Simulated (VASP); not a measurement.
# Al5BP6 (P31m) in VASP: a series of runs

The runs below take Al5BP6 through relaxation of cell and atoms, single point, with PBE.

Everything below comes from runs of VASP 6.6.1. Logs are shortened: lines on timing, memory, paths and dates and some standing lists are left out, and cuts for length are marked.

### Step 1. The cell of the first run

The structure is trigonal, space group P31m (No. 157). The conventional cell has a = 6.308 Å, b = 6.308 Å, c = 5.978 Å, α = 90.00°, β = 90.00°, γ = 120.00°. Al (site symmetry m) has 4 P at 2.23 to 2.24 Å within 3.0 Å. Al (site symmetry 3) has 4 P at 2.23 to 2.24 Å within 3.0 Å. Within 3.0 Å of B (site symmetry 3m) lie 4 P at 2.23 to 2.24 Å. P (site symmetry m) has 1 B at 2.23 Å and 3 Al at 2.23 to 2.24 Å within 3.0 Å. Within 3.0 Å of P (site symmetry 3m) lie 3 Al at 2.23 Å and 1 B at 2.24 Å. P (site symmetry 3) has 4 Al at 2.23 to 2.24 Å within 3.0 Å.

### Step 2. Relaxation of cell and atoms, PBE

File INCAR:

```
PREC = Accurate
ENCUT = 600
EDIFF = 1E-6
ISMEAR = 0
SIGMA = 0.1
LREAL = F
LASPH = T
NELM = 80
ALGO = Normal
ISIF = 3
LWAVE = F
LCHARG = F
GGA = PE
IBRION = 2
NSW = 90
EDIFFG = -0.04
```

File KPOINTS:

```
Automatic mesh
0
Gamma
  3 3 4
```

File POSCAR:

```
Al5BP6
1.0
    6.3082256400      0.0000000000      0.0000000000
   -3.1541128200      5.4630836600      0.0000000000
    0.0000000000      0.0000000000      5.9779972300
Al B P
5 1 6
Direct
    0.6666666700      0.0000000000      0.0000690000
    0.3333333300      0.3333333300      0.0000690000
    0.0000000000      0.6666666700      0.0000690000
    0.6666666700      0.3333333300      0.5000690000
    0.3333333300      0.6666666700      0.5000690000
    0.0000000000      0.0000000000      0.5000690000
    0.6666666700      0.0000000000      0.3749310100
    0.3333333300      0.3333333300      0.3749310100
    0.0000000000      0.6666666700      0.3749310100
    0.0000000000      0.0000000000      0.8749310100
    0.6666666700      0.3333333300      0.8749310100
    0.3333333300      0.6666666700      0.8749310100
```

Potentials or basis: VASP PAW PBE potentials, release 64 (Al, B, P).

Started as:

```bash
$ cat potpaw_PBE.64/Al/POTCAR potpaw_PBE.64/B/POTCAR potpaw_PBE.64/P/POTCAR > POTCAR
$ mpirun -np 1 vasp_std > vasp.out
```

OUTCAR:

```text
PREC = Accurate
   ENCUT = 600
   EDIFF = 1E-6
   ISMEAR = 0
   LREAL = F
   LASPH = T
   NELM = 80
   ISIF = 3
   GGA = PE
   IBRION = 2
   NSW = 90
   EDIFFG = -0.04

 ion  position               nearest neighbor table
   1  0.667  0.000  0.000-  10 2.23  11 2.23  12 2.23   7 2.24
   2  0.333  0.333  0.000-  10 2.23  11 2.23  12 2.23   8 2.24
   3  0.000  0.667  0.000-  12 2.23  10 2.23  11 2.23   9 2.24
   4  0.667  0.333  0.500-   7 2.23   9 2.23   8 2.23  11 2.24
   5  0.333  0.667  0.500-   9 2.23   7 2.23   8 2.23  12 2.24
   6  0.000  0.000  0.500-   7 2.23   8 2.23   9 2.23  10 2.24
   7  0.667  0.000  0.375-   6 2.23   4 2.23   5 2.23   1 2.24
   8  0.333  0.333  0.375-   6 2.23   4 2.23   5 2.23   2 2.24
   9  0.000  0.667  0.375-   5 2.23   6 2.23   4 2.23   3 2.24
  10  0.000  0.000  0.875-   1 2.23   2 2.23   3 2.23   6 2.24
  11  0.667  0.333  0.875-   1 2.23   3 2.23   2 2.23   4 2.24
  12  0.333  0.667  0.875-   3 2.23   1 2.23   2 2.23   5 2.24

  LATTYP: Found a hexagonal cell.
 ALAT       =     6.3082256400
 C/A-ratio  =     0.9476511417

  Lattice vectors:

 A1 = (   6.3082256400,   0.0000000000,   0.0000000000)
 A2 = (  -3.1541128200,   5.4630836600,   0.0000000000)
 A3 = (   0.0000000000,   0.0000000000,   5.9779972300)

Analysis of symmetry for initial positions (statically):
=====================================================================
 Subroutine PRICEL returns:
 Original cell was already a primitive cell.

 Routine SETGRP: Setting up the symmetry group for a
 hexagonal supercell.

 Subroutine GETGRP returns: Found  6 space group operations
 (whereof  6 operations were pure point group operations)
 out of a pool of 24 trial point group operations.

The static configuration has the point symmetry C_3v.

Analysis of symmetry for dynamics (positions and initial velocities):
=====================================================================
 Subroutine PRICEL returns:
 Original cell was already a primitive cell.

 Routine SETGRP: Setting up the symmetry group for a
 hexagonal supercell.

 Subroutine GETGRP returns: Found  6 space group operations
 (whereof  6 operations were pure point group operations)
 out of a pool of 24 trial point group operations.

The dynamic configuration has the point symmetry C_3v.

 Subroutine INISYM returns: Found  6 space group operations
 (whereof  6 operations are pure point group operations),
 and found     1 'primitive' translations

----------------------------------------------------------------------------------------

                                     Primitive cell

  volume of cell :     206.0159

  direct lattice vectors                    reciprocal lattice vectors
     6.308225640  0.000000000  0.000000000     0.158523182  0.091523402  0.000000000
    -3.154112820  5.463083660  0.000000000     0.000000000  0.183046803  0.000000000
     0.000000000  0.000000000  5.977997230     0.000000000  0.000000000  0.167280104

  length of vectors
     6.308225640  6.308225643  5.977997230     0.183046803  0.183046803  0.167280104

  position of ions in fractional coordinates (direct lattice)
     0.666666670  0.000000000  0.000069000
     0.333333330  0.333333330  0.000069000
     1.000000000  0.666666670  0.000069000
     0.666666670  0.333333330  0.500069000
     0.333333330  0.666666670  0.500069000
     0.000000000  0.000000000  0.500069000
     0.666666670  0.000000000  0.374931010
     0.333333330  0.333333330  0.374931010
     1.000000000  0.666666670  0.374931010
     0.000000000  0.000000000  0.874931010
     0.666666670  0.333333330  0.874931010
     0.333333330  0.666666670  0.874931010

  ion indices of the primitive-cell ions
   primitive index   ion index
                 1           1
                 2           2
                 3           3
                 4           4
                 5           5
                 6           6
                 7           7
                 8           8
                 9           9
                10          10
                11          11
                12          12

----------------------------------------------------------------------------------------

 KPOINTS: Automatic mesh

Automatic generation of k-mesh.
 Grid dimensions read from file:
 generate k-points for:    3    3    4

 Generating k-lattice:

  Cartesian coordinates                     Fractional coordinates (reciprocal lattice)
     0.052841061  0.030507801  0.000000000     0.333333333 -0.000000000  0.000000000
     0.000000000  0.061015601  0.000000000     0.000000000  0.333333333  0.000000000
     0.000000000  0.000000000  0.041820026     0.000000000  0.000000000  0.250000000

  Length of vectors
     0.061015601  0.061015601  0.041820026

  Shift w.r.t. Gamma in fractional coordinates (k-lattice)
     0.000000000  0.000000000  0.000000000

 Subroutine IBZKPT returns following result:
 ===========================================

 Found     10 irreducible k-points:

 Following reciprocal coordinates:
            Coordinates               Weight
  0.000000  0.000000  0.000000      1.000000
  0.333333  0.000000  0.000000      6.000000
  0.333333  0.333333  0.000000      2.000000
  0.000000  0.000000  0.250000      2.000000
  0.333333  0.000000  0.250000     12.000000
  0.333333  0.333333  0.250000      2.000000
 -0.333333 -0.333333  0.250000      2.000000
  0.000000  0.000000  0.500000      1.000000
  0.333333  0.000000  0.500000      6.000000
  0.333333  0.333333  0.500000      2.000000
   k-points           NKPTS =     10   k-points in BZ     NKDIM =     10   number of bands    NBANDS=     31
   number of dos      NEDOS =    301   number of ions     NIONS =     12
   total plane-waves  NPLWV = 120000
   dimension x,y,z NGX =    50 NGY =   50 NGZ =   48
   dimension x,y,z NGXF=   100 NGYF=  100 NGZF=   96
   ions per type =               5   1   6
   NGX,Y,Z   is equivalent  to a cutoff of  13.18, 13.18, 13.35 a.u.
   NGXF,Y,Z  is equivalent  to a cutoff of  26.35, 26.35, 26.70 a.u.
 SYSTEM =  unknown system
   PREC   = accura    normal or accurate (medium, high low for compatibility)
   ISTART =      0    job   : 0-new  1-cont  2-samecut
   ICHARG =      2    charge: 1-file 2-atom 10-const
   ISPIN  =      1    spin polarized calculation?
   LNONCOLLINEAR =      F non collinear calculations
   LSORBIT =      F    spin-orbit coupling
   LASPH  =      T    aspherical Exc in radial PAW
   ENCUT  =  600.0 eV  44.10 Ry    6.64 a.u.  12.60 12.60 11.94*2*pi/ulx,y,z
   NELM   =     80;   NELMIN=  2; NELMDL= -5     # of ELM steps
   EDIFF  = 0.1E-05   stopping-criterion for ELM
   LREAL  =      F    real-space projection
   EDIFFG = -.4E-01   stopping-criterion for IOM
   NSW    =     90    number of steps for IOM
   IBRION =      2    ionic relax: 0-MD 1-quasi-New 2-CG
   NFREE  =      1    steps in history (QN), initial steepest desc. (CG)
   ISIF   =      3    stress and relaxation
   ISYM   =      2    0-nonsym 1-usesym 2-fastsym
   POTIM  = 0.5000    time-step for ionic-motion
   TEBEG  =    0.0;   TEEND  =   0.0 temperature during run
   PSTRESS=    0.0 pullay stress
   NELECT =      48.0000    total number of electrons
   NUPDOWN=      -1.0000    fix difference up-down
   EMIN   =  10.00;   EMAX   =-10.00  energy-range for DOS
   EFERMI =   0.00;   METHOD = LEGACY
   ISMEAR =     0;   SIGMA  =   0.10  broadening in eV -4-tet -1-fermi 0-gaus
   EFERMI_NEDOS =   21; number of points for ismear=-14 and -15
   IALGO  =     38    algorithm
   IMIX   =      4    mixing-type and parameters
     AMIX     =   0.40;   BMIX     =  1.00
     AMIX_MAG =   1.60;   BMIX_MAG =  1.00
  volume/ion in A,a.u.               =      17.17       115.86
  Fermi-wavevector in a.u.,A,eV,Ry     =   1.007368  1.903650 13.807071  1.014791
  Thomas-Fermi vector in A             =   2.140169
   LORBIT       =      0    0 simple, 1 ext, 2 COOP (PROOUT), +10 PAW based schemes
   GGA     = PE    functional components
   LHFCALC =     F    Hartree Fock is set to
   AEXX    =    0.0000 exact exchange contribution
   IVDW    =     0    specifies the selected vdW correction
   LEPSILON=     F    determine dielectric tensor
   LRPA    =     F    only Hartree local field effects (RPA)
 conjugate gradient relaxation of ions
 non-spin polarized calculation
 Gauss-broadening in eV      SIGMA  =   0.10
  energy-cutoff  :      600.00
  volume of cell :      206.02
 maximum number of plane-waves:      6918
 NGX is ok and might be reduce to    50

--------------------------------------- Ionic step        1  -------------------------------------------

 number of electron      47.9999998 magnetization

 Free energy of the ion-electron system (eV)
  ---------------------------------------------------
  ext. energy  EPLUGINS =         0.00000000
  ---------------------------------------------------
  free energy    TOTEN  =       -60.83495647 eV

  energy without entropy =      -60.83495647  energy(sigma->0) =      -60.83495647

------------------------ aborting loop because EDIFF is reached ----------------------------------------

  FORCE on cell =-STRESS in cart. coord.  units (eV):
  Direction    XX          YY          ZZ          XY          YZ          ZX
  --------------------------------------------------------------------------------------
  -------------------------------------------------------------------------------------
  Total       19.9028204     19.9028204     20.5715114      0.0000000      0.0000000     -0.0000000
  in kB      154.7834159    154.7834161    159.9837978      0.0000000      0.0000000     -0.0000000
  external PRESSURE =     156.5168766 kB  Pullay stress =       0.0000000 kB
[... 119 lines left out ...]
  FREE ENERGIE OF THE ION-ELECTRON SYSTEM (eV)
  ---------------------------------------------------
  free  energy   TOTEN  =       -62.9881567399 eV

  energy  without entropy=      -62.9881567399  energy(sigma->0) =      -62.98815674

[... ionic steps 4 to 10 ...]

--------------------------------------- Ionic step       11  -------------------------------------------

 number of electron      48.0000001 magnetization

------------------------ aborting loop because EDIFF is reached ----------------------------------------

  FORCE on cell =-STRESS in cart. coord.  units (eV):
  Direction    XX          YY          ZZ          XY          YZ          ZX
  --------------------------------------------------------------------------------------
  -------------------------------------------------------------------------------------
  Total       -0.0290640     -0.0290640     -0.1502830      0.0000000      0.0000000      0.0000000
  in kB       -0.2031505     -0.2031505     -1.0504436      0.0000000      0.0000000      0.0000000
  external PRESSURE =      -0.4855815 kB  Pullay stress =       0.0000000 kB
[... 77 lines left out ...]
  energy  without entropy=      -63.8016823043  energy(sigma->0) =      -63.80168230

--------------------------------------- Ionic step       13  -------------------------------------------

 number of electron      48.0000002 magnetization

 Free energy of the ion-electron system (eV)
  ---------------------------------------------------
  ext. energy  EPLUGINS =         0.00000000
  ---------------------------------------------------
  free energy    TOTEN  =       -63.80242603 eV

  energy without entropy =      -63.80242603  energy(sigma->0) =      -63.80242603

 E-fermi :   5.5096     XC(G=0):  -9.3744

 val. band max:        5.0511351679   @ k =   0.0000   0.0000   0.0000
 cond. band min:       6.4771769768   @ k =  -0.3333  -0.3333   0.2500
 fundamental gap:      1.4260418089
 Fermi energy:         5.5095570479

 k-point     1 :       0.0000    0.0000    0.0000
  band No.  band energies     occupation
      1      -7.3278      2.00000
      2      -5.4021      2.00000
      3      -4.8218      2.00000
      4      -4.7370      2.00000
      5      -4.7370      2.00000
      6      -4.5322      2.00000
[... 368 lines left out ...]
  FREE ENERGIE OF THE ION-ELECTRON SYSTEM (eV)
  ---------------------------------------------------
  free  energy   TOTEN  =       -63.8024260258 eV

  energy  without entropy=      -63.8024260257  energy(sigma->0) =      -63.80242603

 reached required accuracy - stopping structural energy minimisation
```

Run time: 6.8 min. Hardware: 1 thread of AMD EPYC 9R45 (Zen 5), shared host; peak memory 0.35 GiB.

What came out:

```yaml
Free_energy: -63.8024 eV
Relaxed_volume: 19.10 Å³/atom
Relaxed_cell: a = 6.534 Å, b = 6.534 Å, c = 6.198 Å, α = 90.00°, β = 90.00°, γ = 120.00°
Space_group_after_relaxing_to_0.1_Å: P31m (No. 157)
Energy_gained_by_relaxing: 247.3 meV/atom
Ionic_steps: 13
Pressure_after_relaxing: 0.0 GPa
Largest_force_after_relaxing: 0.017 eV/Å
Band_gap_on_the_k_mesh: 1.43 eV (least direct gap 1.99 eV)
```

Forces on the atoms (eV/Å):
```
Al  -0.006  0.000  0.003
Al   0.003  0.005  0.003
Al   0.003 -0.005  0.003
Al   0.000  0.000 -0.003
Al   0.000  0.000 -0.003
B    0.000  0.000 -0.017
P   -0.009  0.000  0.001
P    0.004  0.008  0.001
P    0.004 -0.008  0.001
P    0.000  0.000  0.003
P    0.000  0.000  0.005
P    0.000  0.000  0.005
```

Stress tensor (GPa, compression positive):
```
-0.04  0.00  0.00
 0.00 -0.04  0.00
 0.00  0.00  0.04
```

Step by step:
| step | energy change (eV) | largest force (eV/Å) | pressure (GPa) | volume (Å³) |
| --- | --- | --- | --- | --- |
| 1 | 0.0000 | 3.3407 | 15.65 | 206.02 |
| 2 | -1.6901 | 0.9106 | -8.42 | 260.18 |
| 3 | -2.1532 | 1.5642 | -3.03 | 240.72 |
| 4 | -2.6943 | 0.9141 | -1.85 | 235.15 |
| 5 | -2.8968 | 0.6161 | 0.02 | 229.38 |
| 6 | -2.8986 | 0.5994 | -0.20 | 229.94 |
| 7 | -2.9509 | 0.2431 | 0.20 | 228.68 |
| 8 | -2.9568 | 0.1346 | 0.40 | 228.09 |
| 9 | -2.9620 | 0.1548 | -0.27 | 229.73 |
| 10 | -2.9627 | 0.1311 | -0.10 | 229.31 |
| 11 | -2.9654 | 0.0736 | -0.05 | 229.22 |
| 12 | -2.9667 | 0.0581 | 0.02 | 229.09 |
| 13 | -2.9675 | 0.0166 | -0.01 | 229.17 |

Final structure:
```
Al B P
1.0
     6.53425    0.00000    0.00000
    -3.26712    5.65882    0.00000
     0.00000    0.00000    6.19782
Al B P
5 1 6
Direct
  0.68096 0.00000 0.00024
  0.31904 0.31904 0.00024
  0.00000 0.68096 0.00024
  0.66667 0.33333 0.50043
  0.33333 0.66667 0.50043
  0.00000 0.00000 0.49850
  0.70855 0.00000 0.38589
  0.29145 0.29145 0.38589
  0.00000 0.70855 0.38589
  0.00000 0.00000 0.82517
  0.66667 0.33333 0.88355
  0.33333 0.66667 0.88355
```

### Step 3. Single point, PBE

This run uses another cell than the first one, of 19.12 Å³/atom.

File INCAR:

```
PREC = Accurate ; ENCUT = 520
EDIFF = 1E-6 ; ISMEAR = 0
SIGMA = 0.02 ; LREAL = False
LASPH = True ; NELM = 100
ALGO = Normal ; ISIF = 2
LWAVE = False ; LCHARG = False
GGA = PE ; NBANDS = 36
```

File KPOINTS:

```
Automatic mesh
0
Gamma
  6 6 6
```

File POSCAR:

```
Al5BP6
1.0
    6.5358541687      0.0000000000      0.0000000000
   -3.2679270844      5.6602157455      0.0000000000
    0.0000000000      0.0000000000      6.2022657475
Al B P
5 1 6
Direct
    0.6809009671      0.0000000000      0.0003261171
    0.3190990329      0.3190990329      0.0003261171
    0.0000000000      0.6809009671      0.0003261171
    0.6666666667      0.3333333333      0.5004819204
    0.3333333333      0.6666666667      0.5004819204
    0.0000000000      0.0000000000      0.4982491414
    0.7083599790      0.0000000000      0.3858851576
    0.2916400210      0.2916400210      0.3858851576
    0.0000000000      0.7083599790      0.3858851576
    0.0000000000      0.0000000000      0.8251442650
    0.6666666667      0.3333333333      0.8835044943
    0.3333333333      0.6666666667      0.8835044943
```

Potentials or basis: VASP PAW PBE potentials, release 64 (Al, B, P).

Started as:

```bash
$ cat potpaw_PBE.64/Al/POTCAR potpaw_PBE.64/B/POTCAR potpaw_PBE.64/P/POTCAR > POTCAR
$ mpirun -np 1 vasp_std > vasp.out
```

Wall time 3.3 min (1 thread of AMD EPYC 9R45 (Zen 5), shared host); peak memory 0.43 GiB.

It converged, with:

| Quantity | Value |
| --- | --- |
| Free energy | -63.8098 eV |
| Pressure | -0.1 GPa |
| Largest force | 0.005 eV/Å |
| Band gap on the k mesh | 1.40 eV (least direct gap 1.99 eV) |

Forces in eV/Å, atoms in the order of the input:
```
Al  -0.002  0.000 -0.003
Al   0.001  0.001 -0.003
Al   0.001 -0.001 -0.003
Al   0.000  0.000  0.003
Al   0.000  0.000  0.003
B    0.000  0.000 -0.002
P    0.001  0.000 -0.001
P   -0.001 -0.001 -0.001
P   -0.001  0.001 -0.001
P    0.000  0.000  0.005
P    0.000  0.000  0.002
P    0.000  0.000  0.002
```

Levels at points of the mesh, in eV from the valence-band top:
| k point | band 20 | band 21 | band 22 | band 23 | band 24 | band 25 | band 26 | band 27 | band 28 | band 29 |
| --- | --- | --- | --- | --- | --- | --- | --- | --- | --- | --- |
| (0.00, 0.00, 0.00) | -1.12 | -1.12 | -0.23 | 0.00 | 0.00 | 1.99 | 1.99 | 2.02 | 3.25 | 3.57 |
| (0.50, 0.00, 0.00) | -1.32 | -1.20 | -1.05 | -1.04 | -0.84 | 1.64 | 2.98 | 3.27 | 3.35 | 3.70 |
| (0.00, 0.00, 0.50) | -1.10 | -0.79 | -0.79 | -0.44 | -0.44 | 2.07 | 2.83 | 3.01 | 3.01 | 3.32 |
| (0.50, 0.00, 0.50) | -1.73 | -1.68 | -1.57 | -1.52 | -1.50 | 1.99 | 2.16 | 2.62 | 3.01 | 3.28 |

A k mesh can miss the band edges.
